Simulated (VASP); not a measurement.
# CdGa15N15 (a cell with a defect) in VASP: single point with PBE

Aim: the single point of CdGa15N15 (a cell with a defect) with PBE.

Program: VASP 6.6.1. These are calculated values, not measurements. Logs are shortened: lines on timing, memory, paths and dates and some standing lists are left out, and cuts for length are marked.

## 1. The cell of the first run

The cell holds a defect, 31 atoms: a = 6.437 Å, b = 6.437 Å, c = 10.487 Å, α = 90.00°, β = 90.00°, γ = 120.00°.

## 2. Single point, PBE

File INCAR:

```
PREC = Accurate
ENCUT = 520
EDIFF = 1E-6
ISMEAR = -1
SIGMA = 0.01
LREAL = Auto
LASPH = True
NELM = 60
ALGO = Normal
ISIF = 2
LWAVE = False
LCHARG = False
GGA = PE
NBANDS = 162
```

File KPOINTS:

```
Automatic mesh
0
Gamma
  2 2 2
  0.5 0.5 0.5
```

File POSCAR:

```
CdGa15N15
1.0
    6.4372426918      0.0000000000      0.0000000000
   -3.2186213459      5.5748157015      0.0000000000
    0.0000000000      0.0000000000     10.4870679887
Ga N Cd
15 15 1
Direct
    0.3427382522      0.1704378135      0.2462929482
    0.1585771187      0.3367616365      0.5010164433
    0.3333226515      0.1673158669      0.7530282969
    0.1673616601      0.3369525051      0.9992609375
    0.3417231184      0.6699291189      0.2487886445
    0.1572502219      0.8165385619      0.5023724012
    0.3369283251      0.6680053882      0.7492884525
    0.1674454419      0.8364857131      0.9997056439
    0.8412081983      0.1662334449      0.2490875410
    0.8297201128      0.1676483999      0.7488783394
    0.6685714596      0.3375190764      0.9981153581
    0.8410393668      0.6726198662      0.2509950263
    0.6785395388      0.8379560821      0.4989733904
    0.8304798942      0.6636577590      0.7492955024
    0.6682652757      0.8370269903      0.9989403484
    0.1753116265      0.3373818898      0.1885349714
    0.3327589794      0.1691062381      0.9412702824
    0.1650755052      0.3329266333      0.6887767180
    0.3418533509      0.6694660458      0.4378722733
    0.1741579810      0.8368097057      0.1892587125
    0.3344376563      0.6699399259      0.9380750370
    0.1667904743      0.8346029097      0.6893864470
    0.8428446590      0.1616586609      0.4336830066
    0.6762020866      0.3375717574      0.1884758118
    0.8352692301      0.1698183787      0.9389372056
    0.6618652936      0.3324199661      0.6967702890
    0.8443014745      0.6831433126      0.4336333907
    0.6714362787      0.8349831483      0.1861718612
    0.8355373503      0.6709683948      0.9392919109
    0.6682776827      0.8348728930      0.6882756339
    0.5859092371      0.2910712505      0.4861296062
```

Potentials or basis: VASP PAW PBE potentials, release 64 (Ga_d, N, Cd).

Run with:

```bash
$ cat potpaw_PBE.64/Ga_d/POTCAR potpaw_PBE.64/N/POTCAR potpaw_PBE.64/Cd/POTCAR > POTCAR
$ mpirun -np 1 vasp_std > vasp.out
```

OUTCAR:

```text
PREC = Accurate
   ENCUT = 520
   EDIFF = 1E-6
   ISMEAR = -1
   LREAL = Auto
   LASPH = True
   NELM = 60
   ISIF = 2
   GGA = PE

 ion  position               nearest neighbor table
   1  0.343  0.170  0.246-  20 1.95  24 1.96  16 1.96  31 2.86
   2  0.159  0.337  0.501-  23 1.90  18 1.97  19 1.97  31 2.91
   3  0.333  0.167  0.753-  26 1.92  22 1.97  17 1.97  18 1.98  31 3.13
   4  0.167  0.337  0.999-  17 1.95  25 1.96  21 1.96  16 1.99
   5  0.342  0.670  0.249-  28 1.95  16 1.96  20 1.97  19 1.98
   6  0.157  0.817  0.502-  27 1.89  22 1.96  19 1.97  31 2.92
   7  0.337  0.668  0.749-  30 1.95  18 1.97  22 1.98  21 1.98
   8  0.167  0.836  1.000-  17 1.95  29 1.96  21 1.97  20 1.99
   9  0.841  0.166  0.249-  23 1.94  28 1.96  16 1.97  24 1.98  31 3.29
  10  0.830  0.168  0.749-  26 1.93  30 1.96  18 1.97  25 1.99
  11  0.669  0.338  0.998-  29 1.96  17 1.96  25 1.96  24 2.00
  12  0.841  0.673  0.251-  27 1.92  20 1.97  28 1.97  24 1.98  31 3.28
  13  0.679  0.838  0.499-  27 1.91  23 1.93  19 1.98  30 1.99  31 3.26  31 3.27
  14  0.830  0.664  0.749-  26 1.93  30 1.97  22 1.98  29 1.99
  15  0.668  0.837  0.999-  25 1.96  29 1.96  28 1.96  21 1.97
  16  0.175  0.337  0.189-   5 1.96   1 1.96   9 1.97   4 1.99
  17  0.333  0.169  0.941-   8 1.95   4 1.95  11 1.96   3 1.97
  18  0.165  0.333  0.689-   2 1.97  10 1.97   7 1.97   3 1.98
  19  0.342  0.669  0.438-   2 1.97   6 1.97   5 1.98  13 1.98
[... 9 lines left out ...]
  29  0.836  0.671  0.939-   8 1.96  11 1.96  15 1.96  14 1.99
  30  0.668  0.835  0.688-   7 1.95  10 1.96  14 1.97  13 1.99
  31  0.586  0.291  0.486-  26 2.25  23 2.26  27 2.29   1 2.86   2 2.91   6 2.92   3 3.13  13 3.26
                            13 3.27  12 3.28   9 3.29

  LATTYP: Found a hexagonal cell.
 ALAT       =     6.4372426918
 C/A-ratio  =     1.6291242215

  Lattice vectors:

 A1 = (   6.4372426918,   0.0000000000,   0.0000000000)
 A2 = (  -3.2186213459,   5.5748157015,   0.0000000000)
 A3 = (   0.0000000000,   0.0000000000,  10.4870679887)

Analysis of symmetry for initial positions (statically):
=====================================================================
 Subroutine PRICEL returns:
 Original cell was already a primitive cell.

 Routine SETGRP: Setting up the symmetry group for a
 hexagonal supercell.

 Subroutine GETGRP returns: Found  1 space group operations
 (whereof  1 operations were pure point group operations)
 out of a pool of 24 trial point group operations.

The static configuration has the point symmetry C_1 .

Analysis of symmetry for dynamics (positions and initial velocities):
=====================================================================
 Subroutine PRICEL returns:
 Original cell was already a primitive cell.

 Routine SETGRP: Setting up the symmetry group for a
 hexagonal supercell.

 Subroutine GETGRP returns: Found  1 space group operations
 (whereof  1 operations were pure point group operations)
 out of a pool of 24 trial point group operations.

The dynamic configuration has the point symmetry C_1 .

 Subroutine INISYM returns: Found  1 space group operations
 (whereof  1 operations are pure point group operations),
 and found     1 'primitive' translations

----------------------------------------------------------------------------------------

                                     Primitive cell

  volume of cell :     376.3436

  direct lattice vectors                    reciprocal lattice vectors
     6.437242692  0.000000000  0.000000000     0.155346015  0.089689064  0.000000000
    -3.218621346  5.574815702  0.000000000     0.000000000  0.179378127  0.000000000
     0.000000000  0.000000000 10.487067989     0.000000000  0.000000000  0.095355537

  length of vectors
     6.437242692  6.437242692 10.487067989     0.179378127  0.179378127  0.095355537

  position of ions in fractional coordinates (direct lattice)
     0.342738252  0.170437814  0.246292948
     0.158577119  0.336761637  0.501016443
     0.333322651  0.167315867  0.753028297
     0.167361660  0.336952505  0.999260937
     0.341723118  0.669929119  0.248788645
     0.157250222  0.816538562  0.502372401
[... 23 lines left out ...]
     0.668277683  0.834872893  0.688275634
     0.585909237  0.291071251  0.486129606

  ion indices of the primitive-cell ions
   primitive index   ion index
                 1           1
                 2           2
                 3           3
                 4           4
                 5           5
                 6           6
[... 23 lines left out ...]
                30          30
                31          31

----------------------------------------------------------------------------------------

 KPOINTS: Automatic mesh

Automatic generation of k-mesh.
 Grid dimensions read from file:
 generate k-points for:    2    2    2

 Generating k-lattice:

  Cartesian coordinates                     Fractional coordinates (reciprocal lattice)
     0.077673008  0.044844532  0.000000000     0.500000000 -0.000000000  0.000000000
     0.000000000  0.089689064  0.000000000     0.000000000  0.500000000  0.000000000
     0.000000000  0.000000000  0.047677769     0.000000000  0.000000000  0.500000000

  Length of vectors
     0.089689064  0.089689064  0.047677769

  Shift w.r.t. Gamma in fractional coordinates (k-lattice)
     0.500000000  0.500000000  0.500000000

 Subroutine IBZKPT returns following result:
 ===========================================

 Found     12 irreducible k-points:

 Following reciprocal coordinates:
            Coordinates               Weight
  0.250000  0.250000  0.250000      2.000000
 -0.250000  0.500000  0.250000      2.000000
  0.500000  0.250000  0.250000      2.000000
 -0.250000 -0.250000  0.250000      2.000000
  0.250000  0.500000  0.250000      2.000000
  0.500000 -0.250000  0.250000      2.000000
 -0.250000  0.250000  0.250000      2.000000
 -0.250000  0.000000  0.250000      2.000000
  0.000000 -0.250000  0.250000      2.000000
  0.250000 -0.250000  0.250000      2.000000
  0.250000 -0.000000  0.250000      2.000000
  0.000000  0.250000  0.250000      2.000000
   k-points           NKPTS =     12   k-points in BZ     NKDIM =     12   number of bands    NBANDS=    162
   number of dos      NEDOS =    301   number of ions     NIONS =     31
   total plane-waves  NPLWV = 184320
   dimension x,y,z NGX =    48 NGY =   48 NGZ =   80
   dimension x,y,z NGXF=    96 NGYF=   96 NGZF=  160
   ions per type =              15  15   1
   NGX,Y,Z   is equivalent  to a cutoff of  12.40, 12.40, 12.68 a.u.
   NGXF,Y,Z  is equivalent  to a cutoff of  24.79, 24.79, 25.36 a.u.
 SYSTEM =  unknown system
   PREC   = accura    normal or accurate (medium, high low for compatibility)
   ISTART =      0    job   : 0-new  1-cont  2-samecut
   ICHARG =      2    charge: 1-file 2-atom 10-const
   ISPIN  =      1    spin polarized calculation?
   LNONCOLLINEAR =      F non collinear calculations
   LSORBIT =      F    spin-orbit coupling
   LASPH  =      T    aspherical Exc in radial PAW
   ENCUT  =  520.0 eV  38.22 Ry    6.18 a.u.  11.97 11.97 19.50*2*pi/ulx,y,z
   NELM   =     60;   NELMIN=  2; NELMDL= -5     # of ELM steps
   EDIFF  = 0.1E-05   stopping-criterion for ELM
   LREAL  =      T    real-space projection
   EDIFFG = 0.1E-04   stopping-criterion for IOM
   NSW    =      0    number of steps for IOM
   IBRION =     -1    ionic relax: 0-MD 1-quasi-New 2-CG
   NFREE  =      0    steps in history (QN), initial steepest desc. (CG)
   ISIF   =      2    stress and relaxation
   ISYM   =      2    0-nonsym 1-usesym 2-fastsym
   POTIM  = 0.5000    time-step for ionic-motion
   TEBEG  =    0.0;   TEEND  =   0.0 temperature during run
   PSTRESS=    0.0 pullay stress
   NELECT =     282.0000    total number of electrons
   NUPDOWN=      -1.0000    fix difference up-down
   EMIN   =  10.00;   EMAX   =-10.00  energy-range for DOS
   EFERMI =   0.00;   METHOD = LEGACY
   ISMEAR =    -1;   SIGMA  =   0.01  broadening in eV -4-tet -1-fermi 0-gaus
   EFERMI_NEDOS =   21; number of points for ismear=-14 and -15
   IALGO  =     38    algorithm
   IMIX   =      4    mixing-type and parameters
     AMIX     =   0.40;   BMIX     =  1.00
     AMIX_MAG =   1.60;   BMIX_MAG =  1.00
  volume/ion in A,a.u.               =      12.14        81.93
  Fermi-wavevector in a.u.,A,eV,Ry     =   1.486950  2.809928 30.082759  2.211020
  Thomas-Fermi vector in A             =   2.600172
   LORBIT       =      0    0 simple, 1 ext, 2 COOP (PROOUT), +10 PAW based schemes
   GGA     = PE    functional components
   LHFCALC =     F    Hartree Fock is set to
   AEXX    =    0.0000 exact exchange contribution
   IVDW    =     0    specifies the selected vdW correction
   LEPSILON=     F    determine dielectric tensor
   LRPA    =     F    only Hartree local field effects (RPA)
 non-spin polarized calculation
  energy-cutoff  :      520.00
  volume of cell :      376.34
 maximum number of plane-waves:     10144
   NGX = 23   NGY = 23   NGZ = 39

 number of electron     281.9999979 magnetization

 Free energy of the ion-electron system (eV)
  ---------------------------------------------------
  ext. energy  EPLUGINS =         0.00000000
  ---------------------------------------------------
  free energy    TOTEN  =      -180.60241553 eV

  energy without entropy =     -180.60241553  energy(sigma->0) =     -180.60241553

 E-fermi :   5.1476     XC(G=0): -11.4627

 val. band max:        4.9068842833   @ k =   0.5000   0.2500   0.2500
 cond. band min:       7.1994970233   @ k =   0.2500   0.5000   0.2500
 fundamental gap:      2.2926127400
 Fermi energy:         5.1476315173

 k-point     1 :       0.2500    0.2500    0.2500
  band No.  band energies     occupation
      1     -10.6005      2.00000
      2     -10.4243      2.00000
      3     -10.3474      2.00000
      4     -10.3173      2.00000
      5     -10.2640      2.00000
      6     -10.2140      2.00000
[... 145 lines left out ...]
    152      10.6018      0.00000
    153      10.7396      0.00000

 k-point     2 :      -0.2500    0.5000    0.2500
  band No.  band energies     occupation
      1     -10.6040      2.00000
      2     -10.4290      2.00000
      3     -10.3660      2.00000
      4     -10.2934      2.00000
      5     -10.2692      2.00000
      6     -10.2267      2.00000
[... 1705 lines left out ...]
    152       9.9485      0.00000
    153      10.1829      0.00000
 [bands above 153 left out]

------------------------ aborting loop because EDIFF is reached ----------------------------------------

  FORCE on cell =-STRESS in cart. coord.  units (eV):
  Direction    XX          YY          ZZ          XY          YZ          ZX
  --------------------------------------------------------------------------------------
  -------------------------------------------------------------------------------------
  Total        1.6105598      3.6034065      4.2620864     -1.5498580     -0.9536067     -2.0064115
  in kB        6.8565077     15.3404945     18.1446399     -6.5980867     -4.0597136     -8.5417355
  external PRESSURE =      13.4472140 kB  Pullay stress =       0.0000000 kB

 VOLUME and BASIS-vectors are now :
 -----------------------------------------------------------------------------
  energy-cutoff  :      520.00
  volume of cell :      376.34
      direct lattice vectors                 reciprocal lattice vectors
     6.437242692  0.000000000  0.000000000     0.155346015  0.089689064  0.000000000
    -3.218621346  5.574815702  0.000000000     0.000000000  0.179378127  0.000000000
     0.000000000  0.000000000 10.487067989     0.000000000  0.000000000  0.095355537

 POSITION                                       TOTAL-FORCE (eV/Angst)
 -----------------------------------------------------------------------------------
      1.65771      0.95016      2.58289        -0.050430      0.027633     -0.048435
     -0.06311      1.87738      5.25419         0.007769      0.092207      0.065589
      1.60715      0.93276      7.89706        -0.032397      0.054174      0.051327
     -0.00717      1.87845     10.47932         0.052972     -0.032895      0.036486
      0.04351      3.73473      2.60906        -0.060831      0.035180      0.102493
     -1.61587      4.55205      5.26841         0.125547      0.015081      0.024672
[... 23 lines left out ...]
      1.61473      4.65426      7.21799         0.036764     -0.030645     -0.097796
      2.83479      1.62267      5.09807        -0.090904      0.046639     -0.061982
 -----------------------------------------------------------------------------------
    total drift:                               -0.013537     -0.002948      0.012290

  FREE ENERGIE OF THE ION-ELECTRON SYSTEM (eV)
  ---------------------------------------------------
  free  energy   TOTEN  =      -180.6024155251 eV

  energy  without entropy=     -180.6024155251  energy(sigma->0) =     -180.60241553
```

Wall time 57 min (1 thread of Intel Xeon 8259CL, shared host); peak memory 0.73 GiB.

What came out:

```yaml
Free_energy: -180.6024 eV
Pressure: 1.3 GPa
Largest_force: 0.255 eV/Å
Band_gap_on_the_k_mesh: 2.29 eV
```

Forces on the atoms (eV/Å):
```
Ga  -0.050  0.028 -0.048
Ga   0.008  0.092  0.066
Ga  -0.032  0.054  0.051
Ga   0.053 -0.033  0.036
Ga  -0.061  0.035  0.102
Ga   0.126  0.015  0.025
Ga  -0.102  0.023  0.045
Ga   0.046 -0.031  0.036
Ga  -0.059  0.056  0.079
Ga  -0.075  0.063  0.073
Ga   0.080 -0.035  0.073
Ga  -0.042 -0.009 -0.233
Ga  -0.195  0.077  0.145
Ga  -0.024 -0.002  0.081
Ga   0.063 -0.025  0.041
N    0.004 -0.070  0.002
N   -0.014 -0.025 -0.050
N    0.053  0.035 -0.078
N   -0.154 -0.036  0.028
N    0.028  0.036 -0.042
N    0.003 -0.010 -0.061
N    0.035 -0.120 -0.110
N    0.189 -0.078 -0.085
N    0.015  0.034 -0.123
N    0.009 -0.006 -0.037
N    0.014 -0.060  0.164
N    0.115 -0.031  0.084
N    0.015 -0.009 -0.023
N    0.009  0.014 -0.083
N    0.037 -0.031 -0.098
Cd  -0.091  0.047 -0.062
```

Stress tensor (GPa, compression positive):
```
 0.69 -0.66 -0.85
-0.66  1.53 -0.41
-0.85 -0.41  1.81
```

Caveat: the k points lie up to 0.56 Å⁻¹ apart.
